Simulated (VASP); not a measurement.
# SiGe3: relaxation of volume and atoms at fixed shape with LDA

SiGe3:

```xyz
8
Lattice="5.5500 0.0000 0.0000 0.0000 5.5500 0.0000 0.0000 0.0000 5.5500" Properties=species:S:1:pos:R:3 pbc="T T T"
Si    0.0000    0.0000    0.0000
Si    4.1625    1.3875    4.1625
Ge    0.0000    2.7750    2.7750
Ge    2.7750    0.0000    2.7750
Ge    2.7750    2.7750    0.0000
Ge    1.3875    1.3875    1.3875
Ge    1.3875    4.1625    4.1625
Ge    4.1625    4.1625    1.3875
```

```yaml
Program: VASP 6.6.1
Task: relaxation of volume and atoms at fixed shape
Functional: LDA
Potentials_or_basis: VASP PAW LDA potentials, release 64 (Si, Ge_d)
Cutoff: 600 eV
k_mesh: 6 × 6 × 6
Occupations: gaussian, width 0.02 eV
Spin: no spin polarisation
Dipole_correction: no
Further_INCAR_settings: ALGO = Normal; EDIFF = 1e-07; IBRION = 2; EDIFFG = -0.01; NSW = 80; ISIF = 8
```

The relaxed volume is 21.50 Å³/atom. The relaxed cell is a = 5.561 Å, b = 5.561 Å, c = 5.561 Å, α = 90.00°, β = 90.00°, γ = 90.00°, the space group after relaxing (to 0.1 Å) is R-3m (No. 166) and the energy gained by relaxing is 5.6 meV/atom. The ionic steps are 5 and the pressure after relaxing is 0.0 GPa. The largest force after relaxing is 0.004 eV/Å and the band gap on the k mesh is 0.24 eV (least direct gap 0.45 eV).

Forces in eV/Å, atoms in the order of the input:
```
Si  -0.002  0.002 -0.002
Si   0.002 -0.002  0.002
Ge   0.001  0.001 -0.001
Ge  -0.001 -0.001 -0.001
Ge  -0.001  0.001  0.001
Ge   0.001  0.001  0.001
Ge   0.001 -0.001 -0.001
Ge  -0.001 -0.001  0.001
```

Step by step:
```csv
step,energy change (eV),largest force (eV/Å),pressure (GPa),volume (Å³)
1,0.0000,0.4179,0.55,170.95
2,-0.0408,0.1130,-0.34,172.78
3,-0.0421,0.0576,-0.52,173.18
4,-0.0440,0.0193,0.20,171.53
5,-0.0445,0.0038,-0.01,172.01
```

Final structure:
```
Si Ge
1.0
     5.56141    0.00000    0.00000
     0.00000    5.56141    0.00000
     0.00000    0.00000    5.56141
Si Ge
2 6
Direct
  0.99744 0.00256 0.99744
  0.75256 0.24744 0.75256
  0.99720 0.49720 0.50280
  0.50280 0.00280 0.50280
  0.50280 0.49720 0.99720
  0.24720 0.24720 0.24720
  0.24720 0.75280 0.75280
  0.75280 0.75280 0.24720
```

Levels at points of the mesh, in eV from the valence-band top:
| k point | band 44 | band 45 | band 46 | band 47 | band 48 | band 49 |
| --- | --- | --- | --- | --- | --- | --- |
| (0.00, 0.00, 0.00) | -0.03 | -0.03 | 0.00 | 0.45 | 0.45 | 0.52 |
| (0.50, 0.00, 0.00) | -2.06 | -2.04 | -1.92 | 0.81 | 1.07 | 2.74 |
| (0.50, 0.50, 0.00) | -1.54 | -1.49 | -1.31 | 1.77 | 2.08 | 2.22 |
| (0.50, 0.50, 0.50) | -1.27 | -1.21 | -1.21 | 0.24 | 0.24 | 0.48 |

It took 19 min on 1 thread of AMD EPYC 9755 128-Core Processor (shared host), peak memory 0.4 GiB.

A k mesh can miss the band edges.
